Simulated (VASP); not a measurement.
# Pd (Fm-3m) in VASP: a series of runs

Pd is run at these levels: PBE, r2SCAN; tasks: single point.

Everything below comes from runs of VASP 6.6.1. Logs are shortened: lines on timing, memory, paths and dates and some standing lists are left out, and cuts for length are marked.

**1. The cell of the first run**

Symmetry: Fm-3m, No. 225, cubic system. The conventional cell has a = 3.949 Å, b = 3.949 Å, c = 3.949 Å, α = 90.00°, β = 90.00°, γ = 90.00°. Within 3.7 Å of Pd (site symmetry m-3m) lie 12 Pd at 2.79 Å.

**2. Single point, PBE (15.39 Å³/atom)**

INCAR reads:

```
SYSTEM = Pd
PREC = Accurate ; ENCUT = 500
EDIFF = 1E-6 ; ISMEAR = 0
SIGMA = 0.05 ; LREAL = .FALSE.
LASPH = .TRUE. ; NELM = 120
ALGO = Normal ; ISIF = 2
LWAVE = .FALSE. ; LCHARG = .FALSE.
GGA = PE ; NBANDS = 11
GGA_COMPAT = .FALSE.
```

KPOINTS reads:

```
Automatic mesh
0
G
  8 8 8
  0 0 0
```

POSCAR reads:

```
Pd
1.0
    0.0000000000      1.9742795165      1.9742795165
    1.9742795165      0.0000000000      1.9742795165
    1.9742795165      1.9742795165      0.0000000000
Pd
1
Direct
    0.0000000000      0.0000000000      0.0000000000
```

Potentials or basis: VASP PAW PBE potentials, release 64 (Pd).

Command:

```console
$ cat potpaw_PBE.64/Pd/POTCAR > POTCAR
$ mpirun -np 1 vasp_std > vasp.out
```

OUTCAR:

```text
SYSTEM = Pd
   PREC = Accurate
   ENCUT = 500
   EDIFF = 1E-6
   ISMEAR = 0
   LREAL = .FALSE.
   LASPH = .TRUE.
   NELM = 120
   ISIF = 2
   GGA = PE

 ion  position               nearest neighbor table
   1  0.000  0.000  0.000-

  LATTYP: Found a face centered cubic cell.
 ALAT       =     3.9485590330

  Lattice vectors:

 A1 = (   0.0000000000,   1.9742795165,   1.9742795165)
 A2 = (   1.9742795165,   0.0000000000,   1.9742795165)
 A3 = (   1.9742795165,   1.9742795165,   0.0000000000)

Analysis of symmetry for initial positions (statically):
=====================================================================
 Subroutine PRICEL returns:
 Original cell was already a primitive cell.

 Routine SETGRP: Setting up the symmetry group for a
 face centered cubic supercell.

 Subroutine GETGRP returns: Found 48 space group operations
 (whereof 48 operations were pure point group operations)
 out of a pool of 48 trial point group operations.

The static configuration has the point symmetry O_h .

Analysis of symmetry for dynamics (positions and initial velocities):
=====================================================================
 Subroutine PRICEL returns:
 Original cell was already a primitive cell.

 Routine SETGRP: Setting up the symmetry group for a
 face centered cubic supercell.

 Subroutine GETGRP returns: Found 48 space group operations
 (whereof 48 operations were pure point group operations)
 out of a pool of 48 trial point group operations.

The dynamic configuration has the point symmetry O_h .

 Subroutine INISYM returns: Found 48 space group operations
 (whereof 48 operations are pure point group operations),
 and found     1 'primitive' translations

----------------------------------------------------------------------------------------

                                     Primitive cell

  volume of cell :      15.3906

  direct lattice vectors                    reciprocal lattice vectors
     0.000000000  1.974279516  1.974279516    -0.253256946  0.253256946  0.253256946
     1.974279516  0.000000000  1.974279516     0.253256946 -0.253256946  0.253256946
     1.974279516  1.974279516  0.000000000     0.253256946  0.253256946 -0.253256946

  length of vectors
     2.792052868  2.792052868  2.792052868     0.438653897  0.438653897  0.438653897

  position of ions in fractional coordinates (direct lattice)
     0.000000000  0.000000000  0.000000000

  ion indices of the primitive-cell ions
   primitive index   ion index
                 1           1

----------------------------------------------------------------------------------------

 KPOINTS: Automatic mesh

Automatic generation of k-mesh.
 Grid dimensions read from file:
 generate k-points for:    8    8    8

 Generating k-lattice:

  Cartesian coordinates                     Fractional coordinates (reciprocal lattice)
    -0.031657118  0.031657118  0.031657118     0.125000000  0.000000000  0.000000000
     0.031657118 -0.031657118  0.031657118     0.000000000  0.125000000  0.000000000
     0.031657118  0.031657118 -0.031657118     0.000000000  0.000000000  0.125000000

  Length of vectors
     0.054831737  0.054831737  0.054831737

  Shift w.r.t. Gamma in fractional coordinates (k-lattice)
     0.000000000  0.000000000  0.000000000

 Subroutine IBZKPT returns following result:
 ===========================================

 Found     29 irreducible k-points:

 Following reciprocal coordinates:
            Coordinates               Weight
  0.000000  0.000000  0.000000      1.000000
  0.125000  0.000000  0.000000      8.000000
  0.250000  0.000000  0.000000      8.000000
  0.375000  0.000000  0.000000      8.000000
  0.500000  0.000000  0.000000      4.000000
  0.125000  0.125000  0.000000      6.000000
[... 16 lines left out ...]
  0.500000  0.250000  0.125000     48.000000
 -0.375000  0.250000  0.125000     24.000000
 [... further k-points ...]
   k-points           NKPTS =     29   k-points in BZ     NKDIM =     29   number of bands    NBANDS=     11
   number of dos      NEDOS =    301   number of ions     NIONS =      1
   total plane-waves  NPLWV =   8000
   dimension x,y,z NGX =    20 NGY =   20 NGZ =   20
   dimension x,y,z NGXF=    40 NGYF=   40 NGZF=   40
   ions per type =               1
   NGX,Y,Z   is equivalent  to a cutoff of  11.91, 11.91, 11.91 a.u.
   NGXF,Y,Z  is equivalent  to a cutoff of  23.82, 23.82, 23.82 a.u.
 SYSTEM =  Pd
   PREC   = accura    normal or accurate (medium, high low for compatibility)
   ISTART =      0    job   : 0-new  1-cont  2-samecut
   ICHARG =      2    charge: 1-file 2-atom 10-const
   ISPIN  =      1    spin polarized calculation?
   LNONCOLLINEAR =      F non collinear calculations
   LSORBIT =      F    spin-orbit coupling
   LASPH  =      T    aspherical Exc in radial PAW
   ENCUT  =  500.0 eV  36.75 Ry    6.06 a.u.   5.09  5.09  5.09*2*pi/ulx,y,z
   NELM   =    120;   NELMIN=  2; NELMDL= -5     # of ELM steps
   EDIFF  = 0.1E-05   stopping-criterion for ELM
   LREAL  =      F    real-space projection
   EDIFFG = 0.1E-04   stopping-criterion for IOM
   NSW    =      0    number of steps for IOM
   IBRION =     -1    ionic relax: 0-MD 1-quasi-New 2-CG
   NFREE  =      0    steps in history (QN), initial steepest desc. (CG)
   ISIF   =      2    stress and relaxation
   ISYM   =      2    0-nonsym 1-usesym 2-fastsym
   POTIM  = 0.5000    time-step for ionic-motion
   TEBEG  =    0.0;   TEEND  =   0.0 temperature during run
   PSTRESS=    0.0 pullay stress
   NELECT =      10.0000    total number of electrons
   NUPDOWN=      -1.0000    fix difference up-down
   EMIN   =  10.00;   EMAX   =-10.00  energy-range for DOS
   EFERMI =   0.00;   METHOD = LEGACY
   ISMEAR =     0;   SIGMA  =   0.05  broadening in eV -4-tet -1-fermi 0-gaus
   EFERMI_NEDOS =   21; number of points for ismear=-14 and -15
   IALGO  =     38    algorithm
   IMIX   =      4    mixing-type and parameters
     AMIX     =   0.40;   BMIX     =  1.00
     AMIX_MAG =   1.60;   BMIX_MAG =  1.00
  volume/ion in A,a.u.               =      15.39       103.86
  Fermi-wavevector in a.u.,A,eV,Ry     =   1.417935  2.679508 27.355036  2.010538
  Thomas-Fermi vector in A             =   2.539113
   LORBIT       =      0    0 simple, 1 ext, 2 COOP (PROOUT), +10 PAW based schemes
   GGA     = PE    functional components
   LHFCALC =     F    Hartree Fock is set to
   AEXX    =    0.0000 exact exchange contribution
   IVDW    =     0    specifies the selected vdW correction
   LEPSILON=     F    determine dielectric tensor
   LRPA    =     F    only Hartree local field effects (RPA)
 non-spin polarized calculation
 Gauss-broadening in eV      SIGMA  =   0.05
  energy-cutoff  :      500.00
  volume of cell :       15.39
 maximum number of plane-waves:       399
   NGX = 11   NGY = 11   NGZ = 11

 number of electron      10.0000000 magnetization

 number of electron       9.9999995 magnetization

 Free energy of the ion-electron system (eV)
  ---------------------------------------------------
  ext. energy  EPLUGINS =         0.00000000
  ---------------------------------------------------
  free energy    TOTEN  =        -5.19944230 eV

  energy without entropy =       -5.19584874  energy(sigma->0) =       -5.19764552

 E-fermi :   9.1685     XC(G=0): -12.9141

 val. band max:        9.1368277390   @ k =  -0.3750   0.3750   0.1250
 cond. band min:       9.1772345707   @ k =   0.5000   0.2500   0.0000
 fundamental gap:      0.0404068317
 Fermi energy:         9.1685208797

 k-point     1 :       0.0000    0.0000    0.0000
  band No.  band energies     occupation
      1       2.2679      2.00000
      2       6.4672      2.00000
      3       6.4672      2.00000
      4       6.4672      2.00000
      5       7.9667      2.00000
      6       7.9667      2.00000
      7      26.2481      0.00000
      8      30.7770      0.00000
      9      30.7770      0.00000
     10      30.7770      0.00000
     11      35.4792      0.00000

 k-point     2 :       0.1250    0.0000    0.0000
  band No.  band energies     occupation
      1       2.7965      2.00000
      2       6.3103      2.00000
      3       6.6289      2.00000
      4       6.6289      2.00000
      5       7.9060      2.00000
      6       7.9060      2.00000
      7      26.5790      0.00000
      8      28.1204      0.00000
      9      31.3276      0.00000
     10      31.3276      0.00000
     11      35.6720      0.00000

 k-point     3 :       0.2500    0.0000    0.0000
  band No.  band energies     occupation
      1       3.9197      2.00000
      2       6.4330      2.00000
      3       6.7406      2.00000
      4       6.7406      2.00000
      5       8.1123      2.00000
      6       8.1123      2.00000
      7      23.2637      0.00000
      8      27.2006      0.00000
      9      32.1653      0.00000
     10      32.1653      0.00000
     11      34.4935      0.00000

 k-point     4 :       0.3750    0.0000    0.0000
  band No.  band energies     occupation
      1       4.2063      2.00000
      2       6.5370      2.00000
      3       6.5370      2.00000
      4       8.3312      2.00000
      5       8.7541      2.00000
      6       8.7541      2.00000
      7      18.7504      0.00000
      8      26.1135      0.00000
      9      30.7293      0.00000
     10      30.7293      0.00000
     11      35.2515      0.00000
[... 239 lines left out ...]
 k-point    22 :       0.3750    0.2500    0.1250
  band No.  band energies     occupation
      1       4.8871      2.00000
      2       5.5169      2.00000
      3       6.5095      2.00000
      4       7.6697      2.00000
      5       7.8429      2.00000
      6       9.3862      0.00000
      7      23.8228      0.00000
      8      24.5454      0.00000
      9      28.0675      0.00000
     10      30.7698      0.00000
     11      34.1422      0.00000

 k-point    23 :       0.5000    0.2500    0.1250
  band No.  band energies     occupation
      1       5.0780      2.00000
      2       5.9116      2.00000
      3       6.2890      2.00000
      4       7.4964      2.00000
      5       8.6310      2.00000
      6      11.4935      0.00000
      7      19.4779      0.00000
      8      23.8642      0.00000
      9      26.0612      0.00000
     10      30.7970      0.00000
     11      34.4411      0.00000

 k-point    24 :      -0.3750    0.2500    0.1250
  band No.  band energies     occupation
      1       5.0232      2.00000
      2       5.7295      2.00000
      3       6.8422      2.00000
      4       7.2786      2.00000
      5       8.9703      2.00000
      6      13.8344      0.00000
      7      16.1897      0.00000
      8      24.4423      0.00000
      9      24.6444      0.00000
     10      29.9344      0.00000
     11      35.3909      0.00000

 [... further k-points ...]

------------------------ aborting loop because EDIFF is reached ----------------------------------------

  FORCE on cell =-STRESS in cart. coord.  units (eV):
  Direction    XX          YY          ZZ          XY          YZ          ZX
  --------------------------------------------------------------------------------------
  -------------------------------------------------------------------------------------
  Total       -0.0254782     -0.0254782     -0.0254782      0.0000000      0.0000000      0.0000000
  in kB       -2.6523074     -2.6523074     -2.6523074      0.0000000      0.0000000      0.0000000
  external PRESSURE =      -2.6523074 kB  Pullay stress =       0.0000000 kB

 VOLUME and BASIS-vectors are now :
 -----------------------------------------------------------------------------
  energy-cutoff  :      500.00
  volume of cell :       15.39
      direct lattice vectors                 reciprocal lattice vectors
     0.000000000  1.974279516  1.974279516    -0.253256946  0.253256946  0.253256946
     1.974279516  0.000000000  1.974279516     0.253256946 -0.253256946  0.253256946
     1.974279516  1.974279516  0.000000000     0.253256946  0.253256946 -0.253256946

 POSITION                                       TOTAL-FORCE (eV/Angst)
 -----------------------------------------------------------------------------------
      0.00000      0.00000      0.00000         0.000000      0.000000      0.000000
 -----------------------------------------------------------------------------------
    total drift:                                0.000000      0.000000      0.000000

  FREE ENERGIE OF THE ION-ELECTRON SYSTEM (eV)
  ---------------------------------------------------
  free  energy   TOTEN  =        -5.1994423037 eV

  energy  without entropy=       -5.1958487370  energy(sigma->0) =       -5.19764552
```

Run time: 4.5 s. Hardware: 1 thread of Intel Xeon 8481C, shared host; peak memory 0.12 GiB.

Results:

```
Free energy            : -5.1994 eV
Pressure               : -0.3 GPa
Band gap on the k mesh : zero (bands 5 and 6 overlap by 1.49 eV)
```

**3. Single point, r2SCAN (14.91 Å³/atom)**

This run uses another cell than the first one, of 14.91 Å³/atom.

POSCAR reads:

```
Pd
1.0
    0.0000000000      1.9535110039      1.9535110039
    1.9535110039      0.0000000000      1.9535110039
    1.9535110039      1.9535110039      0.0000000000
Pd
1
Direct
    0.0000000000      0.0000000000      0.0000000000
```

INCAR.step1 reads:

```
SYSTEM = Pd
ALGO = Normal
EDIFF = 1E-5
ENCUT = 550
GGA = PE
GGA_COMPAT = .False.
ISMEAR = 0
LASPH = .True.
LCHARG = .False.
LREAL = .False.
LWAVE = .True.
NBANDS = 11
NELM = 120
PREC = Accurate
SIGMA = 0.05
```

INCAR.step2 reads:

```
SYSTEM = Pd
ALGO = Normal
EDIFF = 1E-6
ENCUT = 550
GGA_COMPAT = .False.
ISIF = 2
ISMEAR = 0
ISTART = 1
LASPH = .True.
LCHARG = .False.
LMIXTAU = .True.
LREAL = .False.
LWAVE = .False.
METAGGA = R2SCAN
NBANDS = 11
NELM = 120
PREC = Accurate
SIGMA = 0.05
```

KPOINTS reads:

```
k-points
0
Gamma
  18 18 18
  0 0 0
```

Potentials or basis: VASP PAW PBE potentials, release 64 (Pd).

Command:

```console
$ cat potpaw_PBE.64/Pd/POTCAR > POTCAR
$ cp INCAR.step1 INCAR
$ mpirun -np 1 vasp_std > vasp.out
$ cp INCAR.step2 INCAR
$ mpirun -np 1 vasp_std > vasp.out
```

It took 1.7 min on 1 thread of Intel Xeon 8481C, shared host; peak memory 0.17 GiB.

The run converged. Its results:

```
Free energy            : -22.9503 eV
Pressure               : 0.6 GPa
Band gap on the k mesh : zero (bands 5 and 6 overlap by 1.65 eV)
```

Levels at points of the mesh, in eV from the Fermi level:
```tsv
k point	band 1	band 2	band 3	band 4	band 5	band 6	band 7	band 8	band 9	band 10
(0.00, 0.00, 0.00)	-7.10	-2.86	-2.86	-2.86	-1.28	-1.28	18.02	22.50	22.95	22.95
(0.50, 0.00, 0.00)	-5.34	-2.94	-2.94	-0.03	-0.03	1.32	7.63	17.42	22.03	22.03
(0.50, 0.50, 0.00)	-5.44	-5.17	-0.09	0.31	0.31	3.66	11.20	13.87	13.87	21.91
```

Caveat: the PAW data sets were made with another functional, which shifts forces and pressure a little.

The gap in the log of VASP goes by the Fermi energy; the results here count the filled bands.